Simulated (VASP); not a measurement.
# GeSO in VASP: notebook

GeSO is run at these levels: r2SCAN, PBE; tasks: single point.

Everything below comes from runs of VASP 6.6.1. Logs are shortened: lines on timing, memory, paths and dates and some standing lists are left out, and cuts for length are marked.

## Step 1: The cell of the first run

The cell holds a slab with vacuum, 3 atoms: a = 3.158 Å, b = 3.158 Å, c = 28.653 Å, α = 90.00°, β = 90.00°, γ = 120.00°.

## Step 2: Single point, r2SCAN

The input, POSCAR:

```
GeSO
1.0
    3.1581423967      0.0000000000      0.0000000000
   -1.5790711983      2.7350315443      0.0000000000
    0.0000000000      0.0000000000     28.6526853976
Ge O S
1 1 1
Direct
    0.0000000000      0.0000000000      0.3200239022
    0.3333333333      0.6666666667      0.3516690180
    0.6666666667      0.3333333333      0.2706271320
```

The input, INCAR.step1:

```
SYSTEM = GeSO
ALGO = Normal
DIPOL = 0.5 0.5 0.314
EDIFF = 1E-4
ENCUT = 520
GGA = PE
IDIPOL = 3
ISMEAR = 0
LASPH = .TRUE.
LCHARG = .FALSE.
LDIPOL = .TRUE.
LREAL = .FALSE.
LWAVE = .TRUE.
NBANDS = 20
NELM = 100
PREC = Accurate
SIGMA = 0.01
```

The input, INCAR.step2:

```
SYSTEM = GeSO
ALGO = Normal
DIPOL = 0.5 0.5 0.314
EDIFF = 1E-7
ENCUT = 520
IDIPOL = 3
ISIF = 2
ISMEAR = 0
ISTART = 1
LASPH = .TRUE.
LCHARG = .FALSE.
LDIPOL = .TRUE.
LMIXTAU = .TRUE.
LREAL = .FALSE.
LWAVE = .FALSE.
METAGGA = R2SCAN
NBANDS = 20
NELM = 100
PREC = Accurate
SIGMA = 0.01
```

The input, KPOINTS:

```
k-points
0
G
  9 9 1
  0 0 0
```

Potentials or basis: VASP PAW PBE potentials, release 64 (Ge_d, O, S).

The run is started by

```bash
$ cat potpaw_PBE.64/Ge_d/POTCAR potpaw_PBE.64/O/POTCAR potpaw_PBE.64/S/POTCAR > POTCAR
$ cp INCAR.step1 INCAR
$ mpirun -np 1 vasp_std > vasp.out
$ cp INCAR.step2 INCAR
$ mpirun -np 1 vasp_std > vasp.out
```

OUTCAR:

```text
SYSTEM = GeSO
   EDIFF = 1E-7
   ENCUT = 520
   ISIF = 2
   ISMEAR = 0
   ISTART = 1
   LASPH = .TRUE.
   LREAL = .FALSE.
   METAGGA = R2SCAN
   NELM = 100
   PREC = Accurate

 ion  position               nearest neighbor table
   1  0.000  0.000  0.320-   2 2.04   2 2.04   2 2.04   3 2.31   3 2.31   3 2.31
   2  0.333  0.667  0.352-   1 2.04   1 2.04   1 2.04
   3  0.667  0.333  0.271-   1 2.31   1 2.31   1 2.31

  LATTYP: Found a hexagonal cell.
 ALAT       =     3.1581423967
 C/A-ratio  =     9.0726388486

  Lattice vectors:

 A1 = (   3.1581423967,   0.0000000000,   0.0000000000)
 A2 = (  -1.5790711983,   2.7350315443,   0.0000000000)
 A3 = (   0.0000000000,   0.0000000000,  28.6526853976)

Analysis of symmetry for initial positions (statically):
=====================================================================
 Subroutine PRICEL returns:
 Original cell was already a primitive cell.

 Routine SETGRP: Setting up the symmetry group for a
 hexagonal supercell.

 Subroutine GETGRP returns: Found  6 space group operations
 (whereof  6 operations were pure point group operations)
 out of a pool of 24 trial point group operations.

The static configuration has the point symmetry C_3v.

Analysis of symmetry for dynamics (positions and initial velocities):
=====================================================================
 Subroutine PRICEL returns:
 Original cell was already a primitive cell.

 Routine SETGRP: Setting up the symmetry group for a
 hexagonal supercell.

 Subroutine GETGRP returns: Found  6 space group operations
 (whereof  6 operations were pure point group operations)
 out of a pool of 24 trial point group operations.

The dynamic configuration has the point symmetry C_3v.

 Subroutine INISYM returns: Found  6 space group operations
 (whereof  6 operations are pure point group operations),
 and found     1 'primitive' translations

----------------------------------------------------------------------------------------

                                     Primitive cell

  volume of cell :     247.4910

  direct lattice vectors                    reciprocal lattice vectors
     3.158142397  0.000000000  0.000000000     0.316641834  0.182813248  0.000000000
    -1.579071198  2.735031544  0.000000000     0.000000000  0.365626496  0.000000000
     0.000000000  0.000000000 28.652685398     0.000000000  0.000000000  0.034900743

  length of vectors
[... 73 lines left out ...]
   EDIFFG = 0.1E-05   stopping-criterion for IOM
   NSW    =      0    number of steps for IOM
   IBRION =     -1    ionic relax: 0-MD 1-quasi-New 2-CG
   NFREE  =      0    steps in history (QN), initial steepest desc. (CG)
   ISIF   =      2    stress and relaxation
   ISYM   =      2    0-nonsym 1-usesym 2-fastsym
   POTIM  = 0.5000    time-step for ionic-motion
   TEBEG  =    0.0;   TEEND  =   0.0 temperature during run
   PSTRESS=    0.0 pullay stress
   NELECT =      26.0000    total number of electrons
   NUPDOWN=      -1.0000    fix difference up-down
   EMIN   =  10.00;   EMAX   =-10.00  energy-range for DOS
   EFERMI =   0.00;   METHOD = LEGACY
   ISMEAR =     0;   SIGMA  =   0.01  broadening in eV -4-tet -1-fermi 0-gaus
   EFERMI_NEDOS =   21; number of points for ismear=-14 and -15
   IALGO  =     38    algorithm
   IMIX   =      4    mixing-type and parameters
     AMIX     =   0.40;   BMIX     =  1.00
     AMIX_MAG =   1.60;   BMIX_MAG =  1.00
  volume/ion in A,a.u.               =      82.50       556.72
  Fermi-wavevector in a.u.,A,eV,Ry     =   0.772466  1.459749  8.118651  0.596704
  Thomas-Fermi vector in A             =   1.874104
   LORBIT       =      0    0 simple, 1 ext, 2 COOP (PROOUT), +10 PAW based schemes
   METAGGA = R2SCAN    functional components
   LHFCALC =     F    Hartree Fock is set to
   AEXX    =    0.0000 exact exchange contribution
   IVDW    =     0    specifies the selected vdW correction
   LEPSILON=     F    determine dielectric tensor
   LRPA    =     F    only Hartree local field effects (RPA)
 non-spin polarized calculation
 Gauss-broadening in eV      SIGMA  =   0.01
  energy-cutoff  :      520.00
  volume of cell :      247.49
 maximum number of plane-waves:      6698
 NGX is ok and might be reduce to    24
   NGX = 11   NGY = 11   NGZ =107

 number of electron      26.0000002 magnetization

 dipolmoment           0.000000      0.000000      0.035862 electrons x Angstroem

 Free energy of the ion-electron system (eV)
  ---------------------------------------------------
  ext. energy  EPLUGINS =         0.00000000
  ---------------------------------------------------
  free energy    TOTEN  =       -29.78634605 eV

  energy without entropy =      -29.78634605  energy(sigma->0) =      -29.78634605

 E-fermi :  -4.2072     XC(G=0):  -2.2233

 val. band max:       -4.2711398130   @ k =   0.0000   0.0000   0.0000
 cond. band min:      -3.2383002103   @ k =   0.0000   0.0000   0.0000
 fundamental gap:      1.0328396027
 Fermi energy:        -4.2071874594

 k-point     1 :       0.0000    0.0000    0.0000
  band No.  band energies     occupation
      1     -30.2434      2.00000
      2     -30.2434      2.00000
      3     -30.2301      2.00000
      4     -30.1732      2.00000
      5     -30.1732      2.00000
      6     -25.0070      2.00000
[... 265 lines left out ...]
     19       7.4953      0.00000
     20       7.6601      0.00000

------------------------ aborting loop because EDIFF is reached ----------------------------------------

 vacuum level on the upper side and lower side of the slab       (xc-potential included)         0.356        -0.382

  FORCE on cell =-STRESS in cart. coord.  units (eV):
  Direction    XX          YY          ZZ          XY          YZ          ZX
  --------------------------------------------------------------------------------------
  -------------------------------------------------------------------------------------
  Total        0.0701434      0.0701434     -0.0291688      0.0000000      0.0000000     -0.0000000
  in kB        0.4540858      0.4540858     -0.1888295      0.0000000      0.0000000     -0.0000000
  external PRESSURE =       0.2397807 kB  Pullay stress =       0.0000000 kB

 VOLUME and BASIS-vectors are now :
 -----------------------------------------------------------------------------
  energy-cutoff  :      520.00
  volume of cell :      247.49
      direct lattice vectors                 reciprocal lattice vectors
     3.158142397  0.000000000  0.000000000     0.316641834  0.182813248  0.000000000
    -1.579071198  2.735031544  0.000000000     0.000000000  0.365626496  0.000000000
     0.000000000  0.000000000 28.652685398     0.000000000  0.000000000  0.034900743

 POSITION                                       TOTAL-FORCE (eV/Angst)
 -----------------------------------------------------------------------------------
      0.00000      0.00000      9.16954        -0.000000      0.000000     -0.041950
     -0.00000      1.82335     10.07626         0.000000     -0.000000      0.034770
      1.57907      0.91168      7.75419         0.000000     -0.000000      0.007180
 -----------------------------------------------------------------------------------
    total drift:                                0.000005     -0.000004      0.004344

  FREE ENERGIE OF THE ION-ELECTRON SYSTEM (eV)
  ---------------------------------------------------
  free  energy   TOTEN  =       -29.7863460546 eV

  energy  without entropy=      -29.7863460546  energy(sigma->0) =      -29.78634605

 vacuum level on the upper side and lower side of the slab         2.385         1.633
```

OUTCAR.step1:

```text
SYSTEM = GeSO
   EDIFF = 1E-4
   ENCUT = 520
   GGA = PE
   ISMEAR = 0
   LASPH = .TRUE.
   LREAL = .FALSE.
   NELM = 100
[... 490 lines left out ...]
     -0.00000      1.82335     10.07626         0.000000     -0.000000      0.458767
      1.57907      0.91168      7.75419         0.000000     -0.000000     -0.441878
 -----------------------------------------------------------------------------------
    total drift:                               -0.000000     -0.000001     -0.001972

  FREE ENERGIE OF THE ION-ELECTRON SYSTEM (eV)
  ---------------------------------------------------
  free  energy   TOTEN  =       -15.3350150747 eV

  energy  without entropy=      -15.3350150747  energy(sigma->0) =      -15.33501507

 vacuum level on the upper side and lower side of the slab         2.021         1.301
```

Run time: 3.6 min. Hardware: 1 thread of Intel Xeon Platinum 8559C (Emerald Rapids), shared host; peak memory 0.42 GiB.

What came out:

* Free energy: -29.7863 eV
* Largest force: 0.042 eV/Å
* Band gap on the k mesh: 1.03 eV

Forces in eV/Å, atoms in the order of the input:
```
Ge   0.000  0.000 -0.042
O    0.000  0.000  0.035
S    0.000  0.000  0.007
```

Caveat: the PAW data sets were made with another functional, which shifts forces and pressure a little.

## Step 3: Single point, PBE, non-collinear spin, zero start, spin-orbit coupling

The input, INCAR:

```
  ALGO = Normal
  DIPOL = 0.5 0.5 0.314
  EDIFF = 1E-7
  ENCUT = 520
  GGA = PE
  GGA_COMPAT = False
  IDIPOL = 3
  ISIF = 2
  ISMEAR = 0
  LASPH = True
  LCHARG = False
  LDIPOL = True
  LNONCOLLINEAR = True
  LORBIT = 11
  LORBMOM = True
  LREAL = False
  LSORBIT = True
  LWAVE = False
  MAGMOM = 0 0 0 0 0 0 0 0 0
  NBANDS = 39
  NELM = 150
  PREC = Accurate
  SIGMA = 0.01
```

The input, KPOINTS:

```
k-points
0
Gamma
  9 9 1
```

POSCAR is that of step 2.

Potentials or basis: VASP PAW PBE potentials, release 64 (Ge_d, O, S).

The run is started by

```bash
$ cat potpaw_PBE.64/Ge_d/POTCAR potpaw_PBE.64/O/POTCAR potpaw_PBE.64/S/POTCAR > POTCAR
$ mpirun -np 1 vasp_ncl > vasp.out
```

Run time: 10 min. Hardware: 1 thread of Intel Xeon Platinum 8559C (Emerald Rapids), shared host; peak memory 1 GiB.

The run converged. Its results:

```yaml
Free_energy: -15.3435 eV
Largest_force: 0.458 eV/Å
Net_moment: 0.00 μB per cell
Valence_electrons_inside_the_program's_atomic_spheres: Ge 12.30; O 4.95; S 3.78
```

Forces on the atoms (eV/Å):
```
Ge   0.000  0.000 -0.019
O    0.000  0.000  0.458
S    0.000  0.000 -0.439
```

Moments on the atoms (μB; x, y, z):
```
Ge  0.00 0.00 0.00
O   0.00 0.00 0.00
S   0.00 0.00 0.00
```
